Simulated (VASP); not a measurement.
Input of a VASP 6.6.1 run:

File POSCAR:

```
Sb
1.0
    0.1871005478      2.3847395425      2.4954213444
    2.4518663670     -0.0023194130      2.6790085960
    2.2648619673      2.3871664305      0.1871187691
Sb
1
Direct
    0.0000000000      0.0000000000      0.0000000000
```

The input INCAR.step1:

```
  PREC = Accurate
  ENCUT = 520
  EDIFF = 1E-5
  ISMEAR = -1
  SIGMA = 0.05
  LREAL = False
  LASPH = True
  NELM = 100
  ALGO = Normal
  ISIF = 2
  LWAVE = True
  LCHARG = False
  GGA = PE
  NBANDS = 8
```

Contents of INCAR.step2:

```
  PREC = Accurate
  ENCUT = 520
  EDIFF = 1E-7
  ISMEAR = -1
  SIGMA = 0.05
  LREAL = False
  LASPH = True
  NELM = 100
  ALGO = Normal
  ISIF = 2
  LWAVE = False
  LCHARG = False
  GGA = PE
  LHFCALC = True
  AEXX = 0.25
  PRECFOCK = Normal
  ISTART = 1
  NBANDS = 8
```

The input KPOINTS:

```
regular mesh
0
Gamma
  5 5 5
```

Potentials or basis: VASP PAW PBE potentials, release 64 (Sb).

Command:

```console
$ cat potpaw_PBE.64/Sb/POTCAR > POTCAR
$ cp INCAR.step1 INCAR
$ mpirun -np 1 vasp_std > vasp.out
$ cp INCAR.step2 INCAR
$ mpirun -np 1 vasp_std > vasp.out
```

Problem. What does it give for the band gap on the k mesh?

Solution. Zero (an odd number of electrons rules out a gap without spin polarisation).

Problem. Predict the pressure.

Solution. -1.2 GPa.

Stress tensor (GPa, compression positive):
```
-1.31  0.00  0.21
 0.00 -1.22  0.01
 0.21  0.01 -1.13
```

Caveat: the k points lie up to 0.48 Å⁻¹ apart, too coarse for converged energies and pressures of a metal; the PAW data sets were made with another functional, which shifts forces and pressure a little; spin-orbit coupling is left out, which moves the levels of the heavy elements; an odd number of electrons without spin polarisation forces a metal; a magnetic or distorted state may lie lower.

Cost: the PBE0 single point behind this took 27 min on one MPI rank of Intel Xeon Platinum 8259CL (Skylake/Cascade Lake). The host was shared, so the time is rough.
